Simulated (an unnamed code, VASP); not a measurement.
**Ge in VASP and in the unnamed code**

```
Ge
1.0
     4.08872    0.00000    0.00000
     0.00000    6.21159    0.00000
     0.00000    0.00000    6.26535
Ge
6
Direct
  0.75000 0.29458 0.11669
  0.25000 0.70542 0.88331
  0.25000 0.29458 0.88331
  0.75000 0.70542 0.11669
  0.25000 0.00000 0.61320
  0.75000 0.00000 0.38680
```

Alike in both runs: functional PBE; k mesh 10 × 6 × 6; occupations gaussian, width 0.1 eV; no spin polarisation.

The unnamed code relaxed the structure, and its values are those at the end. VASP's run is a single point on that final structure, the one shown.

|  | VASP | unnamed code |
| --- | --- | --- |
| version | VASP 6.6.1 | unnamed code |
| potentials or method | VASP PAW PBE potentials, release 64 (Ge_d) | scalar-relativistic, plane waves, PAW |
| plane-wave cutoff (eV) | 520 | 420 |
| valence electrons in the cell | 84 | 84 |

|  | VASP | unnamed code | unnamed code less VASP |
| --- | --- | --- | --- |
| gap on the k mesh at the Fermi level (eV) | none | none | - |
| pressure (GPa) | 0.0 | 0.0 | +0.01 |

A gap of «none» marks a metal or a gap that the smearing closes. With one functional, cell and mesh, what is left measures potentials, basis and numerics.

How long it took:

- unnamed code: 118 s of wall time on 1 thread of an Arm Neoverse V1, started by `dft run input.yaml --threads 1 --pin off --max-ram 2560MiB --backend cpu --events-out ev --progress --plain --runs-dir out`.

Each time is that of a single run on a shared host, so it is rough. The unnamed code's time covers its whole relaxation, of 2 steps. The unnamed code was a development build.
